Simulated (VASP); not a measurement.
# B3As4 (R-3m) in VASP: single point with PBE

Aim: the single point of B3As4 with PBE.

Everything below comes from runs of VASP 6.6.1. Logs are shortened: lines on timing, memory, paths and dates and some standing lists are left out, and cuts for length are marked.

## Step 1: The cell of the first run

It takes space group R-3m (No. 166, trigonal). The conventional cell has a = 3.372 Å, b = 3.372 Å, c = 34.445 Å, α = 90.00°, β = 90.00°, γ = 120.00°. Within 3.0 Å of B (site symmetry -3m) lie 6 As at 2.25 Å. Within 2.6 Å of B (site symmetry 3m) lie 3 As at 1.99 Å. As (site symmetry 3m) has 3 B at 1.99 Å within 2.6 Å. As (site symmetry 3m) has 3 B at 2.25 Å and 3 As at 2.98 Å within 3.0 Å.

The cell was generated, and may not be a known phase.

## Step 2: Single point, PBE

Input file INCAR:

```
SYSTEM = B3As4
PREC     = Accurate       ! precision mode
ENCUT    = 500            ! plane-wave cutoff, eV
EDIFF    = 1E-6           ! SCF threshold, eV
ISMEAR   = 0              ! smearing method
SIGMA    = 0.2            ! smearing width, eV
LREAL    = .False.        ! projectors in reciprocal space
LASPH    = .True.         ! aspherical terms in the spheres
NELM     = 120            ! most SCF steps
ALGO     = Normal         ! electronic algorithm
ISIF     = 2              ! what is computed and relaxed
LWAVE    = .False.        ! write WAVECAR
LCHARG   = .False.        ! write CHGCAR
GGA      = PE             ! functional
NBANDS   = 24             ! bands
GGA_COMPAT= .False.
```

Input file KPOINTS:

```
regular mesh
0
Gamma
  5 5 5
  0 0 0
```

Input file POSCAR:

```
B3As4
1.0
    1.6858973944      0.9733533164     11.4818048003
   -1.6858973944      0.9733533164     11.4818048003
    0.0000000000     -1.9467066272     11.4818048008
B As
3 4
Direct
    0.0000000000      0.0000000000      0.0000000000
    0.5600351893      0.5600351893      0.5600351893
    0.4399648107      0.4399648107      0.4399648107
    0.8817986981      0.8817986981      0.8817986981
    0.1182013019      0.1182013019      0.1182013019
    0.6994017769      0.6994017769      0.6994017769
    0.3005982231      0.3005982231      0.3005982231
```

Potentials or basis: VASP PAW PBE potentials, release 64 (B, As).

On the command line:

```sh
$ cat potpaw_PBE.64/B/POTCAR potpaw_PBE.64/As/POTCAR > POTCAR
$ mpirun -np 1 vasp_std > vasp.out
```

OUTCAR:

```text
SYSTEM = B3As4
   PREC = Accurate
   ENCUT = 500
   EDIFF = 1E-6
   ISMEAR = 0
   LREAL = .False.
   LASPH = .True.
   NELM = 120
   ISIF = 2
   GGA = PE

 ion  position               nearest neighbor table
   1  0.000  0.000  0.000-   6 2.25   6 2.25   7 2.25   7 2.25   6 2.25   7 2.25
   2  0.560  0.560  0.560-   4 1.99   4 1.99   4 1.99
   3  0.440  0.440  0.440-   5 1.99   5 1.99   5 1.99
   4  0.882  0.882  0.882-   2 1.99   2 1.99   2 1.99
   5  0.118  0.118  0.118-   3 1.99   3 1.99   3 1.99
   6  0.699  0.699  0.699-   1 2.25   1 2.25   1 2.25
   7  0.301  0.301  0.301-   1 2.25   1 2.25   1 2.25

  LATTYP: Found a trigonal (rhomboedric) cell.
 ALAT       =    11.6456647803
 COS(alpha) =     0.9580855564

  Lattice vectors:

 A1 = (   1.6858973944,   0.9733533164,  11.4818048003)
 A2 = (  -1.6858973944,   0.9733533164,  11.4818048003)
 A3 = (   0.0000000000,  -1.9467066272,  11.4818048008)

Analysis of symmetry for initial positions (statically):
=====================================================================
 Subroutine PRICEL returns:
 Original cell was already a primitive cell.

 Routine SETGRP: Setting up the symmetry group for a
 trigonal (rhombohedral) supercell.

 Subroutine GETGRP returns: Found 12 space group operations
 (whereof 12 operations were pure point group operations)
 out of a pool of 12 trial point group operations.

The static configuration has the point symmetry D_3d.

Analysis of symmetry for dynamics (positions and initial velocities):
=====================================================================
 Subroutine PRICEL returns:
 Original cell was already a primitive cell.

 Routine SETGRP: Setting up the symmetry group for a
 trigonal (rhombohedral) supercell.

 Subroutine GETGRP returns: Found 12 space group operations
 (whereof 12 operations were pure point group operations)
 out of a pool of 12 trial point group operations.

The dynamic configuration has the point symmetry D_3d.

 Subroutine INISYM returns: Found 12 space group operations
 (whereof 12 operations are pure point group operations),
 and found     1 'primitive' translations

----------------------------------------------------------------------------------------

                                     Primitive cell

  volume of cell :     113.0480

  direct lattice vectors                    reciprocal lattice vectors
     1.685897394  0.973353316 11.481804800     0.296577954  0.171229362  0.029031441
    -1.685897394  0.973353316 11.481804800    -0.296577954  0.171229362  0.029031441
     0.000000000 -1.946706627 11.481804801     0.000000000 -0.342458723  0.029031441

  length of vectors
    11.645664780 11.645664780 11.645664780     0.343687069  0.343687069  0.343687069

  position of ions in fractional coordinates (direct lattice)
     0.000000000  0.000000000  0.000000000
     0.560035189  0.560035189  0.560035189
     0.439964811  0.439964811  0.439964811
     0.881798698  0.881798698  0.881798698
     0.118201302  0.118201302  0.118201302
     0.699401777  0.699401777  0.699401777
     0.300598223  0.300598223  0.300598223

  ion indices of the primitive-cell ions
   primitive index   ion index
                 1           1
                 2           2
                 3           3
                 4           4
                 5           5
                 6           6
                 7           7

----------------------------------------------------------------------------------------

 KPOINTS: regular mesh

Automatic generation of k-mesh.
 Grid dimensions read from file:
 generate k-points for:    5    5    5

 Generating k-lattice:

  Cartesian coordinates                     Fractional coordinates (reciprocal lattice)
     0.059315591  0.034245872  0.005806288     0.200000000  0.000000000  0.000000000
    -0.059315591  0.034245872  0.005806288     0.000000000  0.200000000  0.000000000
     0.000000000 -0.068491745  0.005806288     0.000000000  0.000000000  0.200000000

  Length of vectors
     0.068737414  0.068737414  0.068737414

  Shift w.r.t. Gamma in fractional coordinates (k-lattice)
     0.000000000  0.000000000  0.000000000

 Subroutine IBZKPT returns following result:
 ===========================================

 Found     19 irreducible k-points:

 Following reciprocal coordinates:
            Coordinates               Weight
  0.000000  0.000000  0.000000      1.000000
  0.200000  0.000000  0.000000      6.000000
  0.400000 -0.000000  0.000000      6.000000
  0.200000  0.200000  0.000000      6.000000
  0.400000  0.200000  0.000000     12.000000
 -0.400000  0.200000  0.000000     12.000000
[... 11 lines left out ...]
  0.400000  0.400000  0.400000      2.000000
 -0.400000  0.400000  0.400000      6.000000
   k-points           NKPTS =     19   k-points in BZ     NKDIM =     19   number of bands    NBANDS=     24
   number of dos      NEDOS =    301   number of ions     NIONS =      7
   total plane-waves  NPLWV = 729000
   dimension x,y,z NGX =    90 NGY =   90 NGZ =   90
   dimension x,y,z NGXF=   180 NGYF=  180 NGZF=  180
   ions per type =               3   4
   NGX,Y,Z   is equivalent  to a cutoff of  12.85, 12.85, 12.85 a.u.
   NGXF,Y,Z  is equivalent  to a cutoff of  25.70, 25.70, 25.70 a.u.
 SYSTEM =  B3As4
   PREC   = accura    normal or accurate (medium, high low for compatibility)
   ISTART =      0    job   : 0-new  1-cont  2-samecut
   ICHARG =      2    charge: 1-file 2-atom 10-const
   ISPIN  =      1    spin polarized calculation?
   LNONCOLLINEAR =      F non collinear calculations
   LSORBIT =      F    spin-orbit coupling
   LASPH  =      T    aspherical Exc in radial PAW
   ENCUT  =  500.0 eV  36.75 Ry    6.06 a.u.  21.23 21.23 21.23*2*pi/ulx,y,z
   NELM   =    120;   NELMIN=  2; NELMDL= -5     # of ELM steps
   EDIFF  = 0.1E-05   stopping-criterion for ELM
   LREAL  =      F    real-space projection
   EDIFFG = 0.1E-04   stopping-criterion for IOM
   NSW    =      0    number of steps for IOM
   IBRION =     -1    ionic relax: 0-MD 1-quasi-New 2-CG
   NFREE  =      0    steps in history (QN), initial steepest desc. (CG)
   ISIF   =      2    stress and relaxation
   ISYM   =      2    0-nonsym 1-usesym 2-fastsym
   POTIM  = 0.5000    time-step for ionic-motion
   TEBEG  =    0.0;   TEEND  =   0.0 temperature during run
   PSTRESS=    0.0 pullay stress
   NELECT =      29.0000    total number of electrons
   NUPDOWN=      -1.0000    fix difference up-down
   EMIN   =  10.00;   EMAX   =-10.00  energy-range for DOS
   EFERMI =   0.00;   METHOD = LEGACY
   ISMEAR =     0;   SIGMA  =   0.20  broadening in eV -4-tet -1-fermi 0-gaus
   EFERMI_NEDOS =   21; number of points for ismear=-14 and -15
   IALGO  =     38    algorithm
   IMIX   =      4    mixing-type and parameters
     AMIX     =   0.40;   BMIX     =  1.00
     AMIX_MAG =   1.60;   BMIX_MAG =  1.00
  volume/ion in A,a.u.               =      16.15       108.98
  Fermi-wavevector in a.u.,A,eV,Ry     =   1.040207  1.965706 14.721923  1.082031
  Thomas-Fermi vector in A             =   2.174772
   LORBIT       =      0    0 simple, 1 ext, 2 COOP (PROOUT), +10 PAW based schemes
   GGA     = PE    functional components
   LHFCALC =     F    Hartree Fock is set to
   AEXX    =    0.0000 exact exchange contribution
   IVDW    =     0    specifies the selected vdW correction
   LEPSILON=     F    determine dielectric tensor
   LRPA    =     F    only Hartree local field effects (RPA)
 non-spin polarized calculation
 Gauss-broadening in eV      SIGMA  =   0.20
  energy-cutoff  :      500.00
  volume of cell :      113.05
 maximum number of plane-waves:      2890
 NGX is ok and might be reduce to    90

 number of electron      29.0000000 magnetization

 Free energy of the ion-electron system (eV)
  ---------------------------------------------------
  ext. energy  EPLUGINS =         0.00000000
  ---------------------------------------------------
  free energy    TOTEN  =       -35.29776094 eV

  energy without entropy =      -35.26714041  energy(sigma->0) =      -35.28245067

 E-fermi :   5.1229     XC(G=0): -10.1136

 val. band max:        5.0956807983   @ k =  -0.4000  -0.4000   0.2000
 cond. band min:       5.3873668258   @ k =  -0.4000   0.4000   0.2000
 fundamental gap:      0.2916860275
 Fermi energy:         5.1229062337

 k-point     1 :       0.0000    0.0000    0.0000
  band No.  band energies     occupation
      1     -10.2899      2.00000
      2      -9.1146      2.00000
      3      -9.0184      2.00000
      4      -6.3128      2.00000
      5      -1.3505      2.00000
      6       1.1813      2.00000
[... 16 lines left out ...]
     23       9.4351      0.00000
     24       9.4352      0.00000

 k-point     2 :       0.2000    0.0000    0.0000
  band No.  band energies     occupation
      1      -9.6729      2.00000
      2      -8.5610      2.00000
      3      -8.4409      2.00000
      4      -5.8408      2.00000
      5      -0.7703      2.00000
      6       0.4830      2.00000
[... 16 lines left out ...]
     23      10.6249      0.00000
     24      11.3332      0.00000

 k-point     3 :       0.4000   -0.0000    0.0000
  band No.  band energies     occupation
      1      -7.9224      2.00000
      2      -7.1040      2.00000
      3      -6.9518      2.00000
      4      -5.4759      2.00000
      5      -2.8498      2.00000
      6      -2.7107      2.00000
[... 16 lines left out ...]
     23      11.6131      0.00000
     24      11.9217      0.00000
[... 379 lines left out ...]
 k-point    18 :       0.4000    0.4000    0.4000
  band No.  band energies     occupation
      1     -10.2825      2.00000
      2      -9.2511      2.00000
      3      -8.8699      2.00000
      4      -6.3558      2.00000
      5      -0.8995      2.00000
      6       0.0233      2.00000
[... 16 lines left out ...]
     23       9.6640      0.00000
     24       9.6640      0.00000

 k-point    19 :      -0.4000    0.4000    0.4000
  band No.  band energies     occupation
      1      -9.6650      2.00000
      2      -8.6868      2.00000
      3      -8.3043      2.00000
      4      -5.8791      2.00000
      5      -0.3991      2.00000
      6       0.3094      2.00000
[... 16 lines left out ...]
     23      10.5840      0.00000
     24      11.3505      0.00000

------------------------ aborting loop because EDIFF is reached ----------------------------------------

  FORCE on cell =-STRESS in cart. coord.  units (eV):
  Direction    XX          YY          ZZ          XY          YZ          ZX
  --------------------------------------------------------------------------------------
  -------------------------------------------------------------------------------------
  Total        0.5593405      0.5593405      0.2864446      0.0000000     -0.0000000      0.0000000
  in kB        7.9272724      7.9272724      4.0596453      0.0000000     -0.0000000      0.0000000
  external PRESSURE =       6.6380633 kB  Pullay stress =       0.0000000 kB

 VOLUME and BASIS-vectors are now :
 -----------------------------------------------------------------------------
  energy-cutoff  :      500.00
  volume of cell :      113.05
      direct lattice vectors                 reciprocal lattice vectors
     1.685897394  0.973353316 11.481804800     0.296577954  0.171229362  0.029031441
    -1.685897394  0.973353316 11.481804800    -0.296577954  0.171229362  0.029031441
     0.000000000 -1.946706627 11.481804801     0.000000000 -0.342458723  0.029031441

 POSITION                                       TOTAL-FORCE (eV/Angst)
 -----------------------------------------------------------------------------------
      0.00000      0.00000      0.00000         0.000000     -0.000000     -0.000000
      0.00000      0.00000     19.29064         0.000000      0.000000      0.023084
      0.00000      0.00000     15.15477         0.000000     -0.000000     -0.023084
      0.00000      0.00000     30.37392         0.000000     -0.000000     -0.030320
      0.00000      0.00000      4.07149         0.000000      0.000000      0.030320
      0.00000      0.00000     24.09118         0.000000      0.000000      0.059834
      0.00000      0.00000     10.35423         0.000000     -0.000000     -0.059834
 -----------------------------------------------------------------------------------
    total drift:                               -0.000000     -0.000000      0.000000

  FREE ENERGIE OF THE ION-ELECTRON SYSTEM (eV)
  ---------------------------------------------------
  free  energy   TOTEN  =       -35.2977609419 eV

  energy  without entropy=      -35.2671404053  energy(sigma->0) =      -35.28245067
```

It took 7.7 min on 1 thread of Intel Xeon 8481C, shared host; peak memory 1.2 GiB.

Results:

```yaml
Free_energy: -35.2978 eV
Pressure: 0.7 GPa
Largest_force: 0.060 eV/Å
Band_gap_on_the_k_mesh: zero (an odd number of electrons rules out a gap without spin polarisation)
```

Forces in eV/Å, atoms in the order of the input:
```
B    0.000  0.000  0.000
B    0.000  0.000  0.023
B    0.000  0.000 -0.023
As   0.000  0.000 -0.030
As   0.000  0.000  0.030
As   0.000  0.000  0.060
As   0.000  0.000 -0.060
```

Levels at points of the mesh, in eV from the Fermi level:
```tsv
k point	band 11	band 12	band 13	band 14	band 15	band 16	band 17	band 18	band 19	band 20
(0.00, 0.00, 0.00)	-1.52	-0.99	-0.99	0.72	0.72	1.52	3.06	3.42	3.61	3.76
```

Caveat: the k points lie up to 0.43 Å⁻¹ apart, too coarse for converged energies and pressures of a metal; an odd number of electrons without spin polarisation forces a metal; a magnetic or distorted state may lie lower.

The gap in the log of VASP goes by the Fermi energy; the results here count the filled bands.